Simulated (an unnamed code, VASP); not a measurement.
## Sn: VASP beside the unnamed code

```
Sn
1.0
     0.00000    3.23808    3.23808
     3.23808    0.00000    3.23808
     3.23808    3.23808    0.00000
Sn
2
Direct
  0.50000 0.50000 0.50000
  0.75000 0.75000 0.75000
```

Alike in both runs: task single point; functional LDA; k mesh 4 × 4 × 4; occupations fermi-dirac, width 0.1 eV; no spin polarisation.

```csv
,VASP,unnamed code
version,VASP 6.6.1,unnamed code
potentials or method,"VASP PAW LDA potentials, release 64 (Sn_d), cutoff 520 eV","plane waves (420 eV) with PAW, scalar-relativistic"
valence electrons in the cell,28,28
```

```csv
,VASP,unnamed code,unnamed code less VASP
pressure (GPa),0.6,0.6,-0.03
```

LDA's correlation is that of Perdew and Zunger in VASP and of Perdew and Wang (1992) in the unnamed code.

The k mesh is coarse, so the values compare programs but aren't converged.

Time and hardware:

|  | VASP | unnamed code |
| --- | --- | --- |
| wall time | not given | 0.31 s |
| run on | 1 core | 2 threads |
| processor | Intel Xeon 8259CL | Intel Xeon 6975P-C (Granite Rapids) |
| launch command | `mpirun -np 1 vasp_std > vasp.out` | `dft run input.yaml --threads 2 --pin off --max-ram 5120MiB --backend cpu --events-out ev --progress --plain --runs-dir out` |

Each run was timed once on a host shared with other jobs, which can slow it. A time includes anything else that the run computed. The unnamed code was a development build.
